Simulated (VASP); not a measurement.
# Co (P6/mmm) in VASP: further runs

Co is run at these levels: BLYP; tasks: single point, relaxation of cell and atoms.

All numbers are computed with VASP 6.6.1; they aren't measurements. Logs are shortened: lines on timing, memory, paths and dates and some standing lists are left out, and cuts for length are marked.

### Step 1. The cell of the first run

It takes space group P6/mmm (No. 191, hexagonal). The conventional cell has a = 3.912 Å, b = 3.912 Å, c = 2.404 Å, α = 90.00°, β = 90.00°, γ = 120.00°. Within 3.2 Å of Co (site symmetry 6/mmm) lie 14 Co at 2.40 to 2.56 Å. Co (site symmetry -6m2) has 11 Co at 2.26 to 2.56 Å within 3.0 Å.

This isn't the form of Co at room conditions, which is hcp.

### Step 2. Single point, BLYP (10.62 Å³/atom)

The input, INCAR:

```
SYSTEM = Co
PREC = Accurate
ENCUT = 520
EDIFF = 1E-7
ISMEAR = -1
SIGMA = 0.1
LREAL = .False.
LASPH = .True.
NELM = 100
ALGO = Normal
ISIF = 2
LWAVE = .False.
LCHARG = .False.
GGA = B5
ALDAX = 1.0
AGGAX = 1.0
AGGAC = 1.0
ALDAC = 0.0
NBANDS = 20
```

The input, KPOINTS:

```
Automatic mesh
0
Gamma
  10 10 14
  0 0 0
```

The input, POSCAR:

```
Co
1.0
    3.9116077701      0.0000000000      0.0000000000
   -1.9558038851      3.3875516985      0.0000000000
    0.0000000000      0.0000000000      2.4035308880
Co
3
Direct
    0.0000000000      0.0000000000      0.0000000000
    0.3333333333      0.6666666667      0.5000000000
    0.6666666667      0.3333333333      0.5000000000
```

Potentials or basis: VASP PAW PBE potentials, release 64 (Co).

Launch:

```
$ cat potpaw_PBE.64/Co/POTCAR > POTCAR
$ mpirun -np 1 vasp_std > vasp.out
```

OUTCAR:

```text
SYSTEM = Co
   PREC = Accurate
   ENCUT = 520
   EDIFF = 1E-7
   ISMEAR = -1
   LREAL = .False.
   LASPH = .True.
   NELM = 100
   ISIF = 2
   GGA = B5

 ion  position               nearest neighbor table
   1  0.000  0.000  0.000-   2 2.56   3 2.56   2 2.56   3 2.56   2 2.56   2 2.56   3 2.56   3 2.56
                             3 2.56   3 2.56   2 2.56   2 2.56
   2  0.333  0.667  0.500-   3 2.26   3 2.26   3 2.26   1 2.56   1 2.56   1 2.56   1 2.56   1 2.56
                             1 2.56
   3  0.667  0.333  0.500-   2 2.26   2 2.26   2 2.26   1 2.56   1 2.56   1 2.56   1 2.56   1 2.56
                             1 2.56

  LATTYP: Found a hexagonal cell.
 ALAT       =     3.9116077701
 C/A-ratio  =     0.6144611191

  Lattice vectors:

 A1 = (   3.9116077701,   0.0000000000,   0.0000000000)
 A2 = (  -1.9558038851,   3.3875516985,   0.0000000000)
 A3 = (   0.0000000000,   0.0000000000,   2.4035308880)

Analysis of symmetry for initial positions (statically):
=====================================================================
 Subroutine PRICEL returns:
 Original cell was already a primitive cell.

 Routine SETGRP: Setting up the symmetry group for a
 hexagonal supercell.

 Subroutine GETGRP returns: Found 24 space group operations
 (whereof 24 operations were pure point group operations)
 out of a pool of 24 trial point group operations.

The static configuration has the point symmetry D_6h.

Analysis of symmetry for dynamics (positions and initial velocities):
=====================================================================
 Subroutine PRICEL returns:
 Original cell was already a primitive cell.

 Routine SETGRP: Setting up the symmetry group for a
 hexagonal supercell.

 Subroutine GETGRP returns: Found 24 space group operations
 (whereof 24 operations were pure point group operations)
 out of a pool of 24 trial point group operations.

The dynamic configuration has the point symmetry D_6h.

 Subroutine INISYM returns: Found 24 space group operations
 (whereof 24 operations are pure point group operations),
 and found     1 'primitive' translations

----------------------------------------------------------------------------------------

                                     Primitive cell

  volume of cell :      31.8486

  direct lattice vectors                    reciprocal lattice vectors
[... 87 lines left out ...]
   ENCUT  =  520.0 eV  38.22 Ry    6.18 a.u.   7.27  7.27  4.47*2*pi/ulx,y,z
   NELM   =    100;   NELMIN=  2; NELMDL= -5     # of ELM steps
   EDIFF  = 0.1E-06   stopping-criterion for ELM
   LREAL  =      F    real-space projection
   EDIFFG = 0.1E-05   stopping-criterion for IOM
   NSW    =      0    number of steps for IOM
   IBRION =     -1    ionic relax: 0-MD 1-quasi-New 2-CG
   NFREE  =      0    steps in history (QN), initial steepest desc. (CG)
   ISIF   =      2    stress and relaxation
   ISYM   =      2    0-nonsym 1-usesym 2-fastsym
   POTIM  = 0.5000    time-step for ionic-motion
   TEBEG  =    0.0;   TEEND  =   0.0 temperature during run
   PSTRESS=    0.0 pullay stress
   NELECT =      27.0000    total number of electrons
   NUPDOWN=      -1.0000    fix difference up-down
   EMIN   =  10.00;   EMAX   =-10.00  energy-range for DOS
   EFERMI =   0.00;   METHOD = LEGACY
   ISMEAR =    -1;   SIGMA  =   0.10  broadening in eV -4-tet -1-fermi 0-gaus
   EFERMI_NEDOS =   21; number of points for ismear=-14 and -15
   IALGO  =     38    algorithm
   IMIX   =      4    mixing-type and parameters
     AMIX     =   0.40;   BMIX     =  1.00
     AMIX_MAG =   1.60;   BMIX_MAG =  1.00
  volume/ion in A,a.u.               =      10.62        71.64
  Fermi-wavevector in a.u.,A,eV,Ry     =   1.549408  2.927956 32.663029  2.400665
  Thomas-Fermi vector in A             =   2.654219
   LORBIT       =      0    0 simple, 1 ext, 2 COOP (PROOUT), +10 PAW based schemes
   GGA     = B5    functional components
   LHFCALC =     F    Hartree Fock is set to
   AEXX    =    0.0000 exact exchange contribution
   IVDW    =     0    specifies the selected vdW correction
   LEPSILON=     F    determine dielectric tensor
   LRPA    =     F    only Hartree local field effects (RPA)
 non-spin polarized calculation
  energy-cutoff  :      520.00
  volume of cell :       31.85
 maximum number of plane-waves:       903
 NGX is ok and might be reduce to    30

 number of electron      26.9999998 magnetization

 Free energy of the ion-electron system (eV)
  ---------------------------------------------------
  ext. energy  EPLUGINS =         0.00000000
  ---------------------------------------------------
  free energy    TOTEN  =       -17.25549639 eV

  energy without entropy =      -16.95266590  energy(sigma->0) =      -17.10408114

 E-fermi :  10.9704     XC(G=0): -12.9322

 val. band max:       10.9659136771   @ k =   0.0000   0.0000   0.5000
 cond. band min:      10.9745661607   @ k =   0.2000  -0.0000   0.1429
 fundamental gap:      0.0086524835
 Fermi energy:        10.9704416772

 k-point     1 :       0.0000    0.0000    0.0000
  band No.  band energies     occupation
      1       2.1964      2.00000
      2       6.8797      2.00000
      3       8.1803      2.00000
      4       8.1803      2.00000
      5       8.1921      2.00000
      6       8.1921      2.00000
[... 541 lines left out ...]
     19      19.3137      0.00000
     20      25.5505      0.00000

 [... further k-points ...]

------------------------ aborting loop because EDIFF is reached ----------------------------------------

  FORCE on cell =-STRESS in cart. coord.  units (eV):
  Direction    XX          YY          ZZ          XY          YZ          ZX
  --------------------------------------------------------------------------------------
  -------------------------------------------------------------------------------------
  Total        1.8285018      1.8285018      1.7104317     -0.0000000      0.0000000      0.0000000
  in kB       91.9845835     91.9845835     86.0449493     -0.0000000      0.0000000      0.0000000
  external PRESSURE =      90.0047054 kB  Pullay stress =       0.0000000 kB

 VOLUME and BASIS-vectors are now :
 -----------------------------------------------------------------------------
  energy-cutoff  :      520.00
  volume of cell :       31.85
      direct lattice vectors                 reciprocal lattice vectors
     3.911607770  0.000000000  0.000000000     0.255649354  0.147599223  0.000000000
    -1.955803885  3.387551698  0.000000000     0.000000000  0.295198447  0.000000000
     0.000000000  0.000000000  2.403530888     0.000000000  0.000000000  0.416054566

 POSITION                                       TOTAL-FORCE (eV/Angst)
 -----------------------------------------------------------------------------------
      0.00000      0.00000      0.00000        -0.000000      0.000000      0.000000
     -0.00000      2.25837      1.20177        -0.000000     -0.000000     -0.000000
      1.95580      1.12918      1.20177         0.000000     -0.000000      0.000000
 -----------------------------------------------------------------------------------
    total drift:                               -0.000000      0.000000      0.000000

  FREE ENERGIE OF THE ION-ELECTRON SYSTEM (eV)
  ---------------------------------------------------
  free  energy   TOTEN  =       -17.2554963852 eV

  energy  without entropy=      -16.9526658970  energy(sigma->0) =      -17.10408114
```

Wall time 64 s (1 thread of AMD EPYC 9R45 (Zen 5), shared host); peak memory 0.15 GiB.

What came out:

```yaml
Free_energy: -17.2555 eV
Pressure: 9.0 GPa
Band_gap_on_the_k_mesh: zero (an odd number of electrons rules out a gap without spin polarisation)
```

Levels at points of the mesh, in eV from the Fermi level:
| k point | band 10 | band 11 | band 12 | band 13 | band 14 | band 15 | band 16 | band 17 | band 18 | band 19 |
| --- | --- | --- | --- | --- | --- | --- | --- | --- | --- | --- |
| (0.00, 0.00, 0.00) | -1.52 | -0.98 | -0.98 | -0.93 | -0.93 | 0.43 | 0.43 | 7.16 | 7.16 | 7.22 |
| (0.50, 0.00, 0.00) | -0.85 | -0.83 | -0.16 | 0.04 | 0.07 | 0.09 | 0.24 | 0.46 | 0.59 | 7.67 |
| (0.00, 0.00, 0.50) | -1.49 | 0.00 | 0.00 | 0.20 | 0.20 | 0.91 | 1.77 | 2.60 | 10.53 | 11.04 |
| (0.50, 0.00, 0.50) | -0.84 | -0.78 | -0.23 | 0.10 | 0.30 | 0.66 | 2.34 | 2.62 | 6.06 | 6.70 |

Caveat: the cell stands under pressure; the PAW data sets were made with another functional, which shifts forces and pressure a little; the run has no spin polarisation. Spin polarisation is off, so any magnetic state and its effect on volume and gap are missing.

### Step 3. Single point, BLYP

This run uses another cell than the first one, of 11.06 Å³/atom.

The input, INCAR:

```
SYSTEM = Co
AGGAC    = 1.0          
AGGAX    = 1.0          
ALDAC    = 0.0          
ALDAX    = 1.0          
ALGO     = Normal         ! electronic algorithm
EDIFF    = 1E-7           ! SCF threshold, eV
ENCUT    = 520            ! plane-wave cutoff, eV
GGA      = B5             ! functional
ISIF     = 2              ! what is computed and relaxed
ISMEAR   = -1             ! smearing method
LASPH    = .TRUE.         ! aspherical terms in the spheres
LCHARG   = .TRUE.         ! write CHGCAR
LELF     = .TRUE.         ! ELF
LREAL    = .FALSE.        ! projectors in reciprocal space
LVHAR    = .TRUE.       
LWAVE    = .FALSE.        ! write WAVECAR
NBANDS   = 20             ! bands
NELM     = 100            ! most SCF steps
PREC     = Accurate       ! precision mode
SIGMA    = 0.1            ! smearing width, eV
```

The input, KPOINTS:

```
k-points
0
G
  12 12 17
  0 0 0
```

The input, POSCAR:

```
Co
1.0
    3.9651980975      0.0000000000      0.0000000000
   -1.9825990488      3.4339622835      0.0000000000
    0.0000000000      0.0000000000      2.4364600606
Co
3
Direct
    0.0000000000      0.0000000000      0.0000000000
    0.3333333333      0.6666666667      0.5000000000
    0.6666666667      0.3333333333      0.5000000000
```

Potentials or basis: VASP PAW PBE potentials, release 64 (Co).

Launch:

```
$ cat potpaw_PBE.64/Co/POTCAR > POTCAR
$ mpirun -np 1 vasp_std > vasp.out
```

Wall time 93 s (1 thread of AMD EPYC 9R45 (Zen 5), shared host); peak memory 0.18 GiB.

It converged, with:

| Quantity | Value |
| --- | --- |
| Free energy | -17.2912 eV |
| Pressure | -0.2 GPa |
| Band gap on the k mesh | zero (an odd number of electrons rules out a gap without spin polarisation) |

Levels at points of the mesh, in eV from the Fermi level:
| k point | band 10 | band 11 | band 12 | band 13 | band 14 | band 15 | band 16 | band 17 | band 18 | band 19 |
| --- | --- | --- | --- | --- | --- | --- | --- | --- | --- | --- |
| (0.00, 0.00, 0.00) | -1.43 | -0.92 | -0.92 | -0.88 | -0.88 | 0.41 | 0.41 | 6.94 | 6.94 | 6.99 |
| (0.50, 0.00, 0.00) | -0.80 | -0.77 | -0.15 | 0.04 | 0.07 | 0.08 | 0.22 | 0.43 | 0.63 | 7.33 |

Caveat: the PAW data sets were made with another functional, which shifts forces and pressure a little; the run has no spin polarisation. Spin polarisation is off, so any magnetic state and its effect on volume and gap are missing.

### Step 4. Relaxation of cell and atoms, BLYP

This run uses another cell than the first one, of 11.07 Å³/atom.

The input, INCAR:

```
SYSTEM = Co
PREC = Accurate
ENCUT = 600
EDIFF = 1E-7
ISMEAR = -1
SIGMA = 0.1
LREAL = .FALSE.
LASPH = .TRUE.
NELM = 80
ALGO = Normal
ISIF = 3
LWAVE = .FALSE.
LCHARG = .FALSE.
GGA = B5
ALDAX = 1.0
AGGAX = 1.0
AGGAC = 1.0
ALDAC = 0.0
IBRION = 2
NSW = 80
EDIFFG = -0.01
```

The input, KPOINTS:

```
Automatic mesh
0
G
  9 9 13
  0 0 0
```

The input, POSCAR:

```
Co
1.0
    3.9701439143      0.0000000000      0.0000000000
   -1.9850719572      3.4382454865      0.0000000000
    0.0000000000      0.0000000000      2.4336982195
Co
3
Direct
    0.0000000000      0.0000000000      0.0000000000
    0.3333333333      0.6666666667      0.5000000000
    0.6666666667      0.3333333333      0.5000000000
```

Launch:

```
$ cat potpaw_PBE.64/Co/POTCAR > POTCAR
$ mpirun -np 1 vasp_std > vasp.out
```

It took 4.4 min on 1 thread of AMD EPYC 9R45 (Zen 5), shared host; peak memory 0.16 GiB.

The run converged. Its results:

| Quantity | Value |
| --- | --- |
| Free energy | -17.2930 eV |
| Relaxed volume | 11.04 Å³/atom |
| Relaxed cell | a = 3.963 Å, b = 3.963 Å, c = 2.435 Å, α = 90.00°, β = 90.00°, γ = 120.00° |
| Space group after relaxing (to 0.1 Å) | P6/mmm (No. 191) |
| Energy gained by relaxing | 0.1 meV/atom |
| Ionic steps | 7 |
| Pressure after relaxing | 0.1 GPa |
| Band gap on the k mesh | zero (an odd number of electrons rules out a gap without spin polarisation) |

Step by step:
| step | energy change (eV) | largest force (eV/Å) | pressure (GPa) | volume (Å³) |
| --- | --- | --- | --- | --- |
| 1 | 0.0000 | 0.0000 | -0.61 | 33.22 |
| 2 | 0.0000 | 0.0000 | 0.68 | 33.02 |
| 3 | -0.0002 | 0.0000 | 0.05 | 33.11 |
| 4 | -0.0002 | 0.0000 | 0.03 | 33.11 |
| 5 | -0.0002 | 0.0000 | 0.35 | 33.06 |
| 6 | -0.0002 | 0.0000 | 0.10 | 33.11 |
| 7 | -0.0003 | 0.0000 | 0.06 | 33.12 |

Final structure:
```xyz
3
Lattice="3.9633 0.0000 0.0000 -1.9816 3.4323 0.0000 0.0000 0.0000 2.4345" Properties=species:S:1:pos:R:3 pbc="T T T"
Co    3.9633    0.0000    2.4345
Co    0.0000    2.2882    1.2173
Co    1.9816    1.1441    1.2173
```

Levels at points of the mesh, in eV from the Fermi level:
```tsv
k point	band 12	band 13	band 14	band 15	band 16	band 17
(0.00, 0.00, 0.00)	-0.92	-0.88	-0.88	0.41	0.41	6.95
```

Caveat: the highest band is partly filled, so the run has too few bands; the PAW data sets were made with another functional, which shifts forces and pressure a little; the run has no spin polarisation. Spin polarisation is off, so any magnetic state and its effect on volume and gap are missing.

### Step 5. Single point, BLYP, collinear spin, ferromagnetic start (11.56 Å³/atom)

This run uses another cell than the first one, of 11.56 Å³/atom.

The input, INCAR:

```
SYSTEM = Co
AGGAC = 1.0 ; AGGAX = 1.0
ALDAC = 0.0 ; ALDAX = 1.0
ALGO = Normal ; EDIFF = 1E-6
ENCUT = 520 ; GGA = B5
ISIF = 2 ; ISMEAR = -1
ISPIN = 2 ; LASPH = .TRUE.
LCHARG = .TRUE. ; LELF = .TRUE.
LMAXMIX = 4 ; LORBIT = 11
LREAL = .FALSE. ; LVHAR = .TRUE.
LWAVE = .FALSE. ; MAGMOM = 1.693 1.739 1.739
NBANDS = 24 ; NELM = 150
PREC = Accurate ; SIGMA = 0.05
```

The input, KPOINTS:

```
k-points
0
G
  12 12 17
  0 0 0
```

The input, POSCAR:

```
Co
1.0
    4.0187284888      0.0000000000      0.0000000000
   -2.0093642444      3.4803209622      0.0000000000
    0.0000000000      0.0000000000      2.4797070148
Co
3
Direct
    0.0000000000      0.0000000000      0.0000000000
    0.3333333333      0.6666666667      0.5000000000
    0.6666666667      0.3333333333      0.5000000000
```

Launch:

```
$ cat potpaw_PBE.64/Co/POTCAR > POTCAR
$ mpirun -np 1 vasp_std > vasp.out
```

It took 3.2 min on 1 thread of Intel Xeon 8481C, shared host; peak memory 0.31 GiB.

It converged, with:

```
Free energy                                           : -17.9992 eV
Pressure                                              : -0.3 GPa
Net moment                                            : 4.95 μB per cell
Site moments                                          : Co +1.64, +1.69 (each value once) μB
Valence electrons inside the program's atomic spheres : Co 8.15, 8.24 (each value once)
```

Stress tensor (GPa, compression positive):
```
-0.36  0.00  0.00
 0.00 -0.36  0.00
 0.00  0.00 -0.03
```

Levels at points of the mesh, in eV from the Fermi level:
Spin up:
| k point | band 12 | band 13 | band 14 | band 15 | band 16 | band 17 | band 18 | band 19 | band 20 | band 21 |
| --- | --- | --- | --- | --- | --- | --- | --- | --- | --- | --- |
| (0.00, 0.00, 0.00) | -2.07 | -1.87 | -1.87 | -0.79 | -0.79 | 6.25 | 6.25 | 6.27 | 6.27 | 8.43 |
| (0.50, 0.00, 0.00) | -1.18 | -1.13 | -1.10 | -1.00 | -0.73 | -0.64 | 0.46 | 6.34 | 15.56 | 15.56 |
Spin down:
```tsv
k point	band 7	band 8	band 9	band 10	band 11	band 12	band 13	band 14	band 15	band 16
(0.00, 0.00, 0.00)	-1.83	-1.18	-0.67	-0.67	-0.13	-0.13	-0.12	-0.12	1.20	1.20
(0.50, 0.00, 0.00)	-1.36	-1.19	-0.75	-0.02	-0.02	0.46	0.53	0.83	0.84	0.89
```

Caveat: the PAW data sets were made with another functional, which shifts forces and pressure a little.

### Step 6. Single point, BLYP, collinear spin, ferromagnetic start (12.02 Å³/atom)

This run uses another cell than the first one, of 12.02 Å³/atom.

The input, INCAR:

```
  AGGAC = 1.0
  AGGAX = 1.0
  ALDAC = 0.0
  ALDAX = 1.0
  ALGO = Normal
  EDIFF = 1E-6
  ENCUT = 520
  GGA = B5
  ISIF = 2
  ISMEAR = -1
  ISPIN = 2
  LASPH = True
  LCHARG = False
  LMAXMIX = 4
  LORBIT = 11
  LREAL = False
  LWAVE = False
  MAGMOM = 1.693 1.739 1.739
  NBANDS = 24
  NELM = 150
  PREC = Accurate
  SIGMA = 0.05
```

The input, KPOINTS:

```
k-points
0
Gamma
  12 12 17
```

The input, POSCAR:

```
Co
1.0
    4.0716125598      0.0000000000      0.0000000000
   -2.0358062799      3.5261199111      0.0000000000
    0.0000000000      0.0000000000      2.5123384808
Co
3
Direct
    0.0000000000      0.0000000000      0.0000000000
    0.3333333333      0.6666666667      0.5000000000
    0.6666666667      0.3333333333      0.5000000000
```

Potentials or basis: VASP PAW PBE potentials, release 64 (Co).

Launch:

```
$ cat potpaw_PBE.64/Co/POTCAR > POTCAR
$ mpirun -np 1 vasp_std > vasp.out
```

Run time: 3.3 min. Hardware: 1 thread of Intel Xeon 8481C, shared host; peak memory 0.31 GiB.

The run converged. Its results:

```yaml
Free_energy: -17.9686 eV
Pressure: -6.7 GPa
Band_gap_on_the_k_mesh: zero (filled and empty bands overlap)
Net_moment: 5.01 μB per cell
Site_moments: Co +1.67, +1.71 (each value once) μB
Valence_electrons_inside_the_program's_atomic_spheres: Co 8.09, 8.17 (each value once)
```

Stress tensor (GPa, compression positive):
```
-6.87  0.00  0.00
 0.00 -6.87  0.00
 0.00  0.00 -6.21
```

Levels at points of the mesh, in eV from the Fermi level:
Spin up:
```
           k point  band 13  band 14  band 15  band 16  band 17  band 18  band 19  band 20
(0.00, 0.00, 0.00)    -1.86    -1.86    -0.85    -0.85     6.04     6.04     6.06     6.06
(0.50, 0.00, 0.00)    -1.16    -1.14    -1.05    -0.78    -0.70     0.48     6.01    15.15
```
Spin down:
| k point | band 9 | band 10 | band 11 | band 12 | band 13 | band 14 |
| --- | --- | --- | --- | --- | --- | --- |
| (0.00, 0.00, 0.00) | -0.62 | -0.62 | -0.10 | -0.10 | -0.09 | -0.09 |
| (0.50, 0.00, 0.00) | -0.69 | 0.00 | 0.00 | 0.47 | 0.52 | 0.81 |

Caveat: the cell stands under tension; the PAW data sets were made with another functional, which shifts forces and pressure a little.

### Step 7. Overview

```tsv
task	spin	cell	k mesh	cutoff (eV)	smearing	gap on the mesh (eV)	pressure (GPa)	moment (μB)
single point	off	a = 3.912, b = 3.912, c = 2.404 Å, angles 90.0, 90.0, 120.0°, 3 atoms	10 × 10 × 14	520	fermi-dirac 0.1 eV	none	9.0	-
single point	off	a = 3.965, b = 3.965, c = 2.436 Å, angles 90.0, 90.0, 120.0°, 3 atoms	12 × 12 × 17	520	fermi-dirac 0.1 eV	none	-0.2	-
relaxation of cell and atoms	off	relaxed from a = 3.970, b = 3.970, c = 2.434 Å, angles 90.0, 90.0, 120.0°, 3 atoms	9 × 9 × 13	600	fermi-dirac 0.1 eV	none	0.1	-
single point	collinear, ferromagnetic start	a = 4.019, b = 4.019, c = 2.480 Å, angles 90.0, 90.0, 120.0°, 3 atoms	12 × 12 × 17	520	fermi-dirac 0.05 eV	none	-0.3	4.95
single point	collinear, ferromagnetic start	a = 4.072, b = 4.072, c = 2.512 Å, angles 90.0, 90.0, 120.0°, 3 atoms	12 × 12 × 17	520	fermi-dirac 0.05 eV	none	-6.7	5.01
```

Alike in all rows: level BLYP; potentials or basis VASP PAW PBE potentials, release 64 (Co).

Caveats: the PAW data sets were made with another functional, which shifts forces and pressure a little; the cell stands under pressure (at least some runs); the highest band is partly filled, so the run has too few bands (at least some runs); the cell stands under tension (at least some runs).

Absolute energies hang on the potentials; compare differences alone.
